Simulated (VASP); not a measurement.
Here is a VASP 6.6.1 calculation.

The input INCAR:

```
ALGO = Normal
EDIFF = 1E-8
ENCUT = 520
GGA = PE
ISIF = 2
ISMEAR = -1
LASPH = True
LCHARG = False
LEFG = True
LREAL = False
LWAVE = False
NBANDS = 20
NELM = 100
PREC = Accurate
SIGMA = 0.05
```

The input KPOINTS:

```
k-points
0
Gamma
  12 12 7
```

Contents of POSCAR:

```
Te2Mo
1.0
    3.5090815790      0.0000000000      0.0000000000
   -1.7545407895      3.0389537914      0.0000000000
    0.0000000000      0.0000000000      7.9013555158
Mo Te
1 2
Direct
    0.0000000000      0.0000000000      0.0000000000
    0.3333333333      0.6666666667      0.2353884260
    0.6666666667      0.3333333333      0.7646115740
```

Potentials or basis: VASP PAW PBE potentials, release 64 (Mo_sv, Te).

Run with:

```sh
$ cat potpaw_PBE.64/Mo_sv/POTCAR potpaw_PBE.64/Te/POTCAR > POTCAR
$ mpirun -np 1 vasp_std > vasp.out
```

(1) Predict the band gap on the k mesh.

(2) Predict the largest force.

(3) Estimate the pressure.

## Answers

(1) zero (bands 13 and 14 overlap by 0.28 eV).

(2) 0.012 eV/Å.

(3) 0.0 GPa.

Caveat: without QUAD_EFG the Cq values of the log hold for a quadrupole moment of 1 mb, not for the nuclei; spin-orbit coupling is left out, which moves the levels of the heavy elements; this functional lacks dispersion, which binds layers or chains, so the pressure and a relaxed spacing across them are unreliable.

Time and hardware: the VASP run behind this (3 atoms in its input) took 2.2 min of wall time on one MPI rank of AMD EPYC 9R45 (Zen 5). The host was shared with other jobs, which can slow a run.
